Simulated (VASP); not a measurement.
HfPb4O: single point with PBE

HfPb4O:

```
Hf Pb O
1.0
     5.40289    0.00000    0.00000
    -2.70145    4.67904    0.00000
     0.00000    0.00000    5.97800
Hf Pb O
1 4 1
Direct
  0.00000 0.00000 0.00000
  0.33333 0.66667 0.74724
  0.33333 0.66667 0.25276
  0.66667 0.33333 0.25276
  0.66667 0.33333 0.74724
  0.00000 0.00000 0.50000
```

The cell was generated, and may not be a known phase.

* Program: VASP 6.6.1
* Task: single point
* Functional: PBE
* Potentials or basis: VASP PAW PBE potentials, release 64 (Hf_pv, Pb_d, O)
* Cutoff: 520 eV
* k mesh: 12 × 12 × 6
* Occupations: gaussian, width 0.1 eV
* Spin: no spin polarisation

The pressure is -0.2 GPa. The largest force is 0.005 eV/Å and the band gap on the k mesh is zero (bands 36 and 37 overlap by 0.78 eV).

Forces on the atoms (eV/Å):
```
Hf   0.000  0.000  0.000
Pb   0.000  0.000  0.005
Pb   0.000  0.000 -0.005
Pb   0.000  0.000 -0.005
Pb   0.000  0.000  0.005
O    0.000  0.000  0.000
```

Levels at points of the mesh, in eV from the Fermi level:
| k point | band 32 | band 33 | band 34 | band 35 | band 36 | band 37 | band 38 | band 39 | band 40 | band 41 |
| --- | --- | --- | --- | --- | --- | --- | --- | --- | --- | --- |
| (0.00, 0.00, 0.00) | -1.76 | -1.76 | -1.57 | -0.60 | 0.12 | 0.12 | 0.54 | 0.54 | 1.21 | 1.38 |
| (0.50, 0.00, 0.00) | -2.33 | -1.96 | -1.48 | -0.75 | -0.65 | 0.12 | 1.32 | 1.47 | 1.97 | 2.07 |
| (0.00, 0.00, 0.50) | -1.89 | -1.89 | -1.06 | -1.06 | -0.36 | 0.68 | 0.75 | 0.75 | 1.10 | 1.10 |
| (0.50, 0.00, 0.50) | -1.29 | -1.07 | -0.23 | -0.15 | 0.21 | 0.32 | 1.04 | 1.60 | 2.13 | 2.63 |

It took 4.6 min on 1 thread of Intel(R) Xeon(R) 6975P-C (Granite Rapids), with other jobs on the host, peak memory 0.56 GiB.

Caveat: spin-orbit coupling is left out, which moves the levels of the heavy elements.
